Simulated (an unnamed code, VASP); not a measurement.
## One calculation of GaN, two programs

```
Ga N
1.0
     2.13413   -2.13413    0.00000
     2.13413    0.00000   -2.13413
     8.82520    8.82520    8.82520
Ga N
6 6
Cartesian
  5.3353 1.0671 3.2012
  3.2012 1.0671 1.0671
  7.4695 3.2012 3.2012
  11.7377 5.3353 5.3353
  7.4695 5.3353 5.3353
  3.2012 -1.0671 -1.0671
  5.3353 1.0671 1.0671
  1.0671 1.0671 1.0671
  5.3353 3.2012 3.2012
  9.6036 5.3353 5.3353
  9.6036 3.2012 3.2012
  9.6036 7.4695 7.4695
```

Alike in both runs: task single point; functional PBE; k mesh 13 × 13 × 3; occupations gaussian, width 0.05 eV; no spin polarisation.

```csv
,VASP,unnamed code
version,VASP 6.6.1,unnamed code
potentials or method,"VASP PAW PBE potentials, release 64 (Ga_d, N), cutoff 520 eV","scalar-relativistic, plane waves, PAW"
valence electrons in the cell,108,108
```

|  | VASP | unnamed code | unnamed code less VASP |
| --- | --- | --- | --- |
| gap on the k mesh at the Fermi level (eV) | none | none | - |
| pressure (GPa) | -1.8 | -2.5 | -0.72 |
| traceless stress, the component that is largest in VASP (GPa) | -3.50 | -3.52 | -0.015 |
| rms of the force components (eV/Å) | 0.629 | 0.624 | -0.0048 |

Atom by atom the forces differ by 0.007 eV/Å (rms over components). A gap of «none» marks a metal or a gap that the smearing closes. With one functional, cell and mesh, what is left measures potentials, basis and numerics.

Cost of the runs:

|  | VASP | unnamed code |
| --- | --- | --- |
| wall time | not given | 26 s |
| run on | 1 core | 2 threads |
| processor | Intel Xeon 8259CL | Arm Neoverse V1 |
| launch command | `mpirun -np 1 vasp_std > vasp.out` | `dft run input.yaml --threads 2 --pin off --max-ram 5120MiB --backend cpu --events-out ev --progress --plain --runs-dir out` |

Each run was timed once on a host shared with other jobs, which can slow it. A run may also have computed things that aren't shown. The unnamed code was a development build. These times show the scale of the cost.
